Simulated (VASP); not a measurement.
# CoSi (Pm-3m) in VASP: further runs

CoSi is run at these levels: PBE; tasks: single point.

Program: VASP 6.6.1. These are calculated values, not measurements. Logs are shortened: lines on timing, memory, paths and dates and some standing lists are left out, and cuts for length are marked.

## 1. The cell of the first run

Symmetry: Pm-3m, No. 221, cubic system. Conventional cell: a = 2.493 Å, b = 2.493 Å, c = 2.493 Å, α = 90.00°, β = 90.00°, γ = 90.00°. Co (site symmetry m-3m) has 8 Si at 2.16 Å and 6 Co at 2.49 Å within 2.9 Å. Within 2.9 Å of Si (site symmetry m-3m) lie 8 Co at 2.16 Å and 6 Si at 2.49 Å.

## 2. Single point, PBE (7.75 Å³/atom)

Input file INCAR:

```
SYSTEM = CoSi
PREC     = Accurate       ! precision mode
ENCUT    = 520            ! plane-wave cutoff, eV
EDIFF    = 1E-6           ! SCF threshold, eV
ISMEAR   = -1             ! smearing method
SIGMA    = 0.03           ! smearing width, eV
LREAL    = .False.        ! projectors in reciprocal space
LASPH    = .True.         ! aspherical terms in the spheres
NELM     = 80             ! most SCF steps
ALGO     = Normal         ! electronic algorithm
ISIF     = 2              ! what is computed and relaxed
LWAVE    = .False.        ! write WAVECAR
LCHARG   = .False.        ! write CHGCAR
GGA      = PE             ! functional
NBANDS   = 14             ! bands
```

Input file KPOINTS:

```
regular mesh
0
Gamma
  14 14 14
  0 0 0
```

Input file POSCAR:

```
CoSi
1.0
    2.4928566779      0.0000000000      0.0000000000
    0.0000000000      2.4928566779      0.0000000000
    0.0000000000      0.0000000000      2.4928566779
Co Si
1 1
Direct
    0.0000000000      0.0000000000      0.0000000000
    0.5000000000      0.5000000000      0.5000000000
```

Potentials or basis: VASP PAW PBE potentials, release 64 (Co, Si).

Command:

```bash
cat potpaw_PBE.64/Co/POTCAR potpaw_PBE.64/Si/POTCAR > POTCAR
mpirun -np 1 vasp_std > vasp.out
```

OUTCAR:

```text
SYSTEM = CoSi
   PREC = Accurate
   ENCUT = 520
   EDIFF = 1E-6
   ISMEAR = -1
   LREAL = .False.
   LASPH = .True.
   NELM = 80
   ISIF = 2
   GGA = PE

 ion  position               nearest neighbor table
   1  0.000  0.000  0.000-   2 2.16   2 2.16   2 2.16   2 2.16   2 2.16   2 2.16   2 2.16   2 2.16

   2  0.500  0.500  0.500-   1 2.16   1 2.16   1 2.16   1 2.16   1 2.16   1 2.16   1 2.16   1 2.16

  LATTYP: Found a simple cubic cell.
 ALAT       =     2.4928566779

  Lattice vectors:

 A1 = (   2.4928566779,   0.0000000000,   0.0000000000)
 A2 = (   0.0000000000,   2.4928566779,   0.0000000000)
 A3 = (   0.0000000000,   0.0000000000,   2.4928566779)

Analysis of symmetry for initial positions (statically):
=====================================================================
 Subroutine PRICEL returns:
 Original cell was already a primitive cell.

 Routine SETGRP: Setting up the symmetry group for a
 simple cubic supercell.

 Subroutine GETGRP returns: Found 48 space group operations
 (whereof 48 operations were pure point group operations)
 out of a pool of 48 trial point group operations.

The static configuration has the point symmetry O_h .

Analysis of symmetry for dynamics (positions and initial velocities):
=====================================================================
 Subroutine PRICEL returns:
 Original cell was already a primitive cell.

 Routine SETGRP: Setting up the symmetry group for a
 simple cubic supercell.

 Subroutine GETGRP returns: Found 48 space group operations
 (whereof 48 operations were pure point group operations)
 out of a pool of 48 trial point group operations.

The dynamic configuration has the point symmetry O_h .

 Subroutine INISYM returns: Found 48 space group operations
 (whereof 48 operations are pure point group operations),
 and found     1 'primitive' translations

----------------------------------------------------------------------------------------

                                     Primitive cell

  volume of cell :      15.4914

  direct lattice vectors                    reciprocal lattice vectors
     2.492856678  0.000000000  0.000000000     0.401146207  0.000000000  0.000000000
     0.000000000  2.492856678  0.000000000     0.000000000  0.401146207  0.000000000
     0.000000000  0.000000000  2.492856678     0.000000000  0.000000000  0.401146207

  length of vectors
     2.492856678  2.492856678  2.492856678     0.401146207  0.401146207  0.401146207

  position of ions in fractional coordinates (direct lattice)
     0.000000000  0.000000000  0.000000000
     0.500000000  0.500000000  0.500000000

  ion indices of the primitive-cell ions
   primitive index   ion index
                 1           1
                 2           2

----------------------------------------------------------------------------------------

 KPOINTS: regular mesh

Automatic generation of k-mesh.
 Grid dimensions read from file:
 generate k-points for:   14   14   14

 Generating k-lattice:

  Cartesian coordinates                     Fractional coordinates (reciprocal lattice)
     0.028653300  0.000000000  0.000000000     0.071428571  0.000000000  0.000000000
     0.000000000  0.028653300  0.000000000     0.000000000  0.071428571  0.000000000
     0.000000000  0.000000000  0.028653300     0.000000000  0.000000000  0.071428571

  Length of vectors
     0.028653300  0.028653300  0.028653300

  Shift w.r.t. Gamma in fractional coordinates (k-lattice)
     0.000000000  0.000000000  0.000000000

 Subroutine IBZKPT returns following result:
 ===========================================

 Found    120 irreducible k-points:

 Following reciprocal coordinates:
            Coordinates               Weight
  0.000000  0.000000  0.000000      1.000000
  0.071429  0.000000  0.000000      6.000000
  0.142857  0.000000  0.000000      6.000000
  0.214286  0.000000  0.000000      6.000000
  0.285714  0.000000  0.000000      6.000000
  0.357143  0.000000  0.000000      6.000000
[... 16 lines left out ...]
  0.285714  0.214286  0.000000     24.000000
  0.357143  0.214286  0.000000     24.000000
 [... further k-points ...]
   k-points           NKPTS =    120   k-points in BZ     NKDIM =    120   number of bands    NBANDS=     14
   number of dos      NEDOS =    301   number of ions     NIONS =      2
   total plane-waves  NPLWV =   8000
   dimension x,y,z NGX =    20 NGY =   20 NGZ =   20
   dimension x,y,z NGXF=    40 NGYF=   40 NGZF=   40
   ions per type =               1   1
   NGX,Y,Z   is equivalent  to a cutoff of  13.34, 13.34, 13.34 a.u.
   NGXF,Y,Z  is equivalent  to a cutoff of  26.68, 26.68, 26.68 a.u.
 SYSTEM =  CoSi
   PREC   = accura    normal or accurate (medium, high low for compatibility)
   ISTART =      0    job   : 0-new  1-cont  2-samecut
   ICHARG =      2    charge: 1-file 2-atom 10-const
   ISPIN  =      1    spin polarized calculation?
   LNONCOLLINEAR =      F non collinear calculations
   LSORBIT =      F    spin-orbit coupling
   LASPH  =      T    aspherical Exc in radial PAW
   ENCUT  =  520.0 eV  38.22 Ry    6.18 a.u.   4.64  4.64  4.64*2*pi/ulx,y,z
   NELM   =     80;   NELMIN=  2; NELMDL= -5     # of ELM steps
   EDIFF  = 0.1E-05   stopping-criterion for ELM
   LREAL  =      F    real-space projection
   EDIFFG = 0.1E-04   stopping-criterion for IOM
   NSW    =      0    number of steps for IOM
   IBRION =     -1    ionic relax: 0-MD 1-quasi-New 2-CG
   NFREE  =      0    steps in history (QN), initial steepest desc. (CG)
   ISIF   =      2    stress and relaxation
   ISYM   =      2    0-nonsym 1-usesym 2-fastsym
   POTIM  = 0.5000    time-step for ionic-motion
   TEBEG  =    0.0;   TEEND  =   0.0 temperature during run
   PSTRESS=    0.0 pullay stress
   NELECT =      13.0000    total number of electrons
   NUPDOWN=      -1.0000    fix difference up-down
   EMIN   =  10.00;   EMAX   =-10.00  energy-range for DOS
   EFERMI =   0.00;   METHOD = LEGACY
   ISMEAR =    -1;   SIGMA  =   0.03  broadening in eV -4-tet -1-fermi 0-gaus
   EFERMI_NEDOS =   21; number of points for ismear=-14 and -15
   IALGO  =     38    algorithm
   IMIX   =      4    mixing-type and parameters
     AMIX     =   0.40;   BMIX     =  1.00
     AMIX_MAG =   1.60;   BMIX_MAG =  1.00
  volume/ion in A,a.u.               =       7.75        52.27
  Fermi-wavevector in a.u.,A,eV,Ry     =   1.544159  2.918037 32.442092  2.384427
  Thomas-Fermi vector in A             =   2.649719
   LORBIT       =      0    0 simple, 1 ext, 2 COOP (PROOUT), +10 PAW based schemes
   GGA     = PE    functional components
   LHFCALC =     F    Hartree Fock is set to
   AEXX    =    0.0000 exact exchange contribution
   IVDW    =     0    specifies the selected vdW correction
   LEPSILON=     F    determine dielectric tensor
   LRPA    =     F    only Hartree local field effects (RPA)
 non-spin polarized calculation
  energy-cutoff  :      520.00
  volume of cell :       15.49
 maximum number of plane-waves:       437
 NGX is ok and might be reduce to    20
   NGX =  9   NGY =  9   NGZ =  9

 number of electron      12.9999989 magnetization

 Free energy of the ion-electron system (eV)
  ---------------------------------------------------
  ext. energy  EPLUGINS =         0.00000000
  ---------------------------------------------------
  free energy    TOTEN  =       -11.22474844 eV

  energy without entropy =      -11.22029642  energy(sigma->0) =      -11.22252243

 E-fermi :  18.9452     XC(G=0): -14.7006

 val. band max:       18.9429873419   @ k =   0.5000   0.3571   0.3571
 cond. band min:      18.9503286598   @ k =   0.4286   0.2143   0.2143
 fundamental gap:      0.0073413180
 Fermi energy:        18.9451740946

 k-point     1 :       0.0000    0.0000    0.0000
  band No.  band energies     occupation
      1       1.4678      2.00000
      2      12.7662      2.00000
      3      12.7662      2.00000
      4      16.9166      2.00000
      5      16.9166      2.00000
      6      16.9166      2.00000
      7      23.1202      0.00000
      8      23.1202      0.00000
      9      23.1202      0.00000
     10      27.4690      0.00000
     11      27.4690      0.00000
     12      38.0852      0.00000
     13      42.3541      0.00000
     14      42.3541      0.00000

 k-point     2 :       0.0714    0.0000    0.0000
  band No.  band energies     occupation
      1       1.5946      2.00000
      2      12.7219      2.00000
      3      12.8220      2.00000
      4      16.7824      2.00000
      5      16.7824      2.00000
      6      16.9297      2.00000
      7      22.3379      0.00000
      8      23.3478      0.00000
      9      23.3478      0.00000
     10      27.3626      0.00000
     11      28.2820      0.00000
     12      38.4010      0.00000
     13      41.2296      0.00000
     14      41.2296      0.00000

 k-point     3 :       0.1429    0.0000    0.0000
  band No.  band energies     occupation
      1       1.9715      2.00000
      2      12.5350      2.00000
      3      12.9829      2.00000
      4      16.4415      2.00000
      5      16.4415      2.00000
      6      16.9664      2.00000
      7      20.9365      0.00000
      8      23.9719      0.00000
      9      23.9719      0.00000
     10      27.0549      0.00000
     11      29.7927      0.00000
     12      39.2795      0.00000
     13      39.2795      0.00000
     14      39.3613      0.00000
[... 324 lines left out ...]
 k-point    23 :       0.2857    0.2143    0.0000
  band No.  band energies     occupation
      1       4.4345      2.00000
      2      11.7673      2.00000
      3      12.9408      2.00000
      4      14.9639      2.00000
      5      15.7430      2.00000
      6      16.3316      2.00000
      7      19.3228      0.00001
      8      22.2356      0.00000
      9      27.4089      0.00000
     10      27.5128      0.00000
     11      32.1151      0.00000
     12      35.7108      0.00000
     13      36.0358      0.00000
     14      38.1893      0.00000

 k-point    24 :       0.3571    0.2143    0.0000
  band No.  band energies     occupation
      1       5.3959      2.00000
      2      10.6347      2.00000
      3      13.3249      2.00000
      4      14.7785      2.00000
      5      15.4494      2.00000
      6      16.3871      2.00000
      7      18.8666      1.86429
      8      22.8634      0.00000
      9      26.7548      0.00000
     10      28.4939      0.00000
     11      31.3592      0.00000
     12      34.1004      0.00000
     13      37.3247      0.00000
     14      38.4585      0.00000

 [... further k-points ...]

------------------------ aborting loop because EDIFF is reached ----------------------------------------

  FORCE on cell =-STRESS in cart. coord.  units (eV):
  Direction    XX          YY          ZZ          XY          YZ          ZX
  --------------------------------------------------------------------------------------
  -------------------------------------------------------------------------------------
  Total       14.4715011     14.4715011     14.4715011     -0.0000000     -0.0000000     -0.0000000
  in kB     1496.6912955   1496.6912955   1496.6912955     -0.0000000     -0.0000000     -0.0000000
  external PRESSURE =    1496.6912955 kB  Pullay stress =       0.0000000 kB

 VOLUME and BASIS-vectors are now :
 -----------------------------------------------------------------------------
  energy-cutoff  :      520.00
  volume of cell :       15.49
      direct lattice vectors                 reciprocal lattice vectors
     2.492856678  0.000000000  0.000000000     0.401146207  0.000000000  0.000000000
     0.000000000  2.492856678  0.000000000     0.000000000  0.401146207  0.000000000
     0.000000000  0.000000000  2.492856678     0.000000000  0.000000000  0.401146207

 POSITION                                       TOTAL-FORCE (eV/Angst)
 -----------------------------------------------------------------------------------
      0.00000      0.00000      0.00000         0.000000      0.000000      0.000000
      1.24643      1.24643      1.24643         0.000000      0.000000      0.000000
 -----------------------------------------------------------------------------------
    total drift:                                0.000000      0.000000      0.000000

  FREE ENERGIE OF THE ION-ELECTRON SYSTEM (eV)
  ---------------------------------------------------
  free  energy   TOTEN  =       -11.2247484439 eV

  energy  without entropy=      -11.2202964225  energy(sigma->0) =      -11.22252243
```

It took 16 s on 1 thread of Intel Xeon Platinum 8259CL at 2.50GHz (Skylake/Cascade Lake), shared host; peak memory 0.14 GiB.

What came out:

- Free energy: -11.2247 eV
- Pressure: 149.7 GPa
- Band gap on the k mesh: zero (an odd number of electrons rules out a gap without spin polarisation)

Caveat: the cell stands under pressure; the run has no spin polarisation.

## 3. Single point, PBE (8.61 Å³/atom)

This run uses another cell than the first one, of 8.61 Å³/atom.

Input file INCAR:

```
PREC = Accurate
ENCUT = 520
EDIFF = 1E-6
ISMEAR = -1
SIGMA = 0.03
LREAL = F
LASPH = T
NELM = 100
ALGO = Normal
ISIF = 2
LWAVE = F
LCHARG = F
GGA = PE
NBANDS = 14
```

Input file KPOINTS:

```
regular mesh
0
Gamma
  14 14 14
```

Input file POSCAR:

```
CoSi
1.0
    2.5819617674      0.0000000000      0.0000000000
    0.0000000000      2.5819617674      0.0000000000
    0.0000000000      0.0000000000      2.5819617674
Co Si
1 1
Direct
    0.0000000000      0.0000000000      0.0000000000
    0.5000000000      0.5000000000      0.5000000000
```

Potentials or basis: VASP PAW PBE potentials, release 64 (Co, Si).

Command:

```bash
cat potpaw_PBE.64/Co/POTCAR potpaw_PBE.64/Si/POTCAR > POTCAR
mpirun -np 1 vasp_std > vasp.out
```

OUTCAR:

```text
PREC = Accurate
   ENCUT = 520
   EDIFF = 1E-6
   ISMEAR = -1
   LREAL = F
   LASPH = T
   NELM = 100
   ISIF = 2
   GGA = PE

 ion  position               nearest neighbor table
   1  0.000  0.000  0.000-   2 2.24   2 2.24   2 2.24   2 2.24   2 2.24   2 2.24   2 2.24   2 2.24

   2  0.500  0.500  0.500-   1 2.24   1 2.24   1 2.24   1 2.24   1 2.24   1 2.24   1 2.24   1 2.24

  LATTYP: Found a simple cubic cell.
 ALAT       =     2.5819617674

[... 594 lines left out ...]

 [... further k-points ...]

------------------------ aborting loop because EDIFF is reached ----------------------------------------

  FORCE on cell =-STRESS in cart. coord.  units (eV):
  Direction    XX          YY          ZZ          XY          YZ          ZX
  --------------------------------------------------------------------------------------
  -------------------------------------------------------------------------------------
  Total        8.4851736      8.4851736      8.4851736      0.0000000      0.0000000     -0.0000000
  in kB      789.8086618    789.8086618    789.8086618      0.0000000      0.0000000     -0.0000000
  external PRESSURE =     789.8086618 kB  Pullay stress =       0.0000000 kB

 VOLUME and BASIS-vectors are now :
 -----------------------------------------------------------------------------
  energy-cutoff  :      520.00
  volume of cell :       17.21
      direct lattice vectors                 reciprocal lattice vectors
     2.581961767  0.000000000  0.000000000     0.387302404  0.000000000  0.000000000
     0.000000000  2.581961767  0.000000000     0.000000000  0.387302404  0.000000000
     0.000000000  0.000000000  2.581961767     0.000000000  0.000000000  0.387302404

 POSITION                                       TOTAL-FORCE (eV/Angst)
 -----------------------------------------------------------------------------------
      0.00000      0.00000      0.00000         0.000000      0.000000      0.000000
      1.29098      1.29098      1.29098         0.000000      0.000000      0.000000
 -----------------------------------------------------------------------------------
    total drift:                                0.000000      0.000000      0.000000

  FREE ENERGIE OF THE ION-ELECTRON SYSTEM (eV)
  ---------------------------------------------------
  free  energy   TOTEN  =       -12.4201806949 eV

  energy  without entropy=      -12.4155379547  energy(sigma->0) =      -12.41785932
```

OSZICAR:

```text
N       E                     dE             d eps       ncg     rms          rms(c)
DAV:   1     0.454031589437E+02    0.45403E+02   -0.55577E+03  3496   0.102E+03
DAV:   2    -0.118022606632E+02   -0.57205E+02   -0.51869E+02  3744   0.196E+02
DAV:   3    -0.137093771580E+02   -0.19071E+01   -0.18825E+01  4188   0.388E+01
DAV:   4    -0.137327273627E+02   -0.23350E-01   -0.23340E-01  3964   0.398E+00
DAV:   5    -0.137333897989E+02   -0.66244E-03   -0.66242E-03  4328   0.692E-01    0.191E+01
DAV:   6    -0.143907325970E+02   -0.65734E+00   -0.22809E+01  3840   0.761E+01    0.106E+01
DAV:   7    -0.124881422889E+02    0.19026E+01   -0.10717E+01  3948   0.510E+01    0.561E+00
DAV:   8    -0.124274333602E+02    0.60709E-01   -0.15439E-01  4078   0.338E+00    0.123E+00
DAV:   9    -0.124203786241E+02    0.70547E-02   -0.17857E-02  4786   0.197E+00    0.417E-01
DAV:  10    -0.124201864043E+02    0.19222E-03   -0.10490E-03  4986   0.313E-01    0.321E-02
DAV:  11    -0.124201815487E+02    0.48555E-05   -0.22353E-05  4282   0.421E-02    0.150E-02
DAV:  12    -0.124201806949E+02    0.85381E-06   -0.44015E-07  2616   0.571E-03
   1 F= -.12420181E+02 E0= -.12417859E+02  d E =-.464274E-02
```

stdout:

```text
POSCAR found type information on POSCAR CoSi
 POSCAR found :  2 types and       2 ions
 scaLAPACK will be used
 LDA part: xc-table for (Slater+PW92), standard interpolation
 POSCAR, INCAR and KPOINTS ok, starting setup
 FFT: planning ... GRIDC
 FFT: planning ... GRID_SOFT
 FFT: planning ... GRID
 WAVECAR not read
 entering main loop
```

Wall time 17 s (1 thread of Intel Xeon Platinum 8259CL at 2.50GHz (Skylake/Cascade Lake), shared host); peak memory 0.14 GiB.

What came out:

- Free energy: -12.4202 eV
- Pressure: 79.0 GPa
- Band gap on the k mesh: zero (an odd number of electrons rules out a gap without spin polarisation)

Caveat: the cell stands under pressure; the run has no spin polarisation. Spin polarisation is off, so any magnetic state and its effect on volume and gap are missing.
